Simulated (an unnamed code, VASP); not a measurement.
**Two plane-wave programs on LiF**

Contents of INCAR:

```
PREC = Accurate
ENCUT = 600
EDIFF = 1E-7
ISMEAR = 0
SIGMA = 0.1
LREAL = Auto
LASPH = True
NELM = 100
ALGO = Normal
ISIF = 3
LWAVE = False
LCHARG = False
GGA = PE
IBRION = 2
NSW = 90
EDIFFG = -0.04
```

File KPOINTS:

```
regular mesh
0
Gamma
  4 4 4
```

Contents of POSCAR:

```
LiF
1.0
    5.6877795700      0.0000000000      0.0000000000
    0.0000000000      5.6877795700      0.0000000000
    0.0000000000      0.0000000000      4.9674308300
Li F
8 8
Direct
    0.6409692500      0.8590307500      0.9309069100
    0.6409692500      0.1409692500      0.4309069100
    0.3590307500      0.8590307500      0.4309069100
    0.3590307500      0.1409692500      0.9309069100
    0.1409692500      0.3590307500      0.5690930900
    0.8590307500      0.6409692500      0.5690930900
    0.1409692500      0.6409692500      0.0690930900
    0.8590307500      0.3590307500      0.0690930900
    0.6409692500      0.8590307500      0.5690930900
    0.3590307500      0.1409692500      0.5690930900
    0.6409692500      0.1409692500      0.0690930900
    0.3590307500      0.8590307500      0.0690930900
    0.1409692500      0.3590307500      0.9309069100
    0.1409692500      0.6409692500      0.4309069100
    0.8590307500      0.3590307500      0.4309069100
    0.8590307500      0.6409692500      0.9309069100
```

Input for the unnamed code:

```yaml
crystal:
  lattice:
    - [5.68777957, 0.0, 0.0]
    - [0.0, 5.68777957, 0.0]
    - [0.0, 0.0, 4.96743083]
  atoms:
    - { symbol: Li, position: [0.64096925, 0.85903075, 0.93090691] }
    - { symbol: Li, position: [0.64096925, 0.14096925, 0.43090691] }
    - { symbol: Li, position: [0.35903075, 0.85903075, 0.43090691] }
    - { symbol: Li, position: [0.35903075, 0.14096925, 0.93090691] }
    - { symbol: Li, position: [0.14096925, 0.35903075, 0.56909309] }
    - { symbol: Li, position: [0.85903075, 0.64096925, 0.56909309] }
    - { symbol: Li, position: [0.14096925, 0.64096925, 0.06909309] }
    - { symbol: Li, position: [0.85903075, 0.35903075, 0.06909309] }
    - { symbol: F, position: [0.64096925, 0.85903075, 0.56909309] }
    - { symbol: F, position: [0.35903075, 0.14096925, 0.56909309] }
    - { symbol: F, position: [0.64096925, 0.14096925, 0.06909309] }
    - { symbol: F, position: [0.35903075, 0.85903075, 0.06909309] }
    - { symbol: F, position: [0.14096925, 0.35903075, 0.93090691] }
    - { symbol: F, position: [0.14096925, 0.64096925, 0.43090691] }
    - { symbol: F, position: [0.85903075, 0.35903075, 0.43090691] }
    - { symbol: F, position: [0.85903075, 0.64096925, 0.93090691] }
basis:
  ecutwfc: 420
kpoints:
  mp_grid: { grid: [4, 4, 4] }
hamiltonian:
  xc: pbe
scf:
  occupations: { method: gaussian, width: 0.1 }
  lower_state_search: "off"
output:
  forces: true
  stress: true
  eigenvalues: true
relax:
  adjacent_minimum: "off"
  f_tol: 0.04
  max_steps: 70
  cell: { stress_tol: 0.4 }
```

Alike in both runs: task relaxation of cell and atoms; functional PBE; k mesh 4 × 4 × 4; occupations gaussian, width 0.1 eV; no spin polarisation.

|  | VASP | unnamed code |
| --- | --- | --- |
| version | VASP 6.6.1 | unnamed code |
| potentials or method | VASP PAW PBE potentials, release 64 (Li_sv, F) | scalar-relativistic, plane waves, PAW |
| plane-wave cutoff (eV) | 600 | 420 |
| valence electrons in the cell | 80 | 80 |

|  | VASP | unnamed code | unnamed code less VASP |
| --- | --- | --- | --- |
| gap on the k mesh at the Fermi level, each at its own relaxed structure (eV) | 6.94 | 6.90 | -0.040 |
| relaxed volume (Å³/atom) | 10.86 | 11.07 | +0.213 |
| relaxed length of the cell vector where the two differ most in proportion (Å) | 6.558 | 6.617 | +0.0588 |

Noted on VASP's run: the cutoff is under 1.25 times that of the potentials, so the pressure is a little rough.

Cost of the runs:

- unnamed code: 173 s of wall time on 1 thread of an Arm Neoverse V1, started by `dft run input.yaml --threads 1 --pin off --max-ram 2560MiB --backend cpu --events-out ev --progress --plain --runs-dir out`.

Each time is that of a single run on a host shared with other jobs, which can slow it. The unnamed code's time covers its whole relaxation, of 14 steps. The unnamed code was a development build. These times show the scale of the cost.
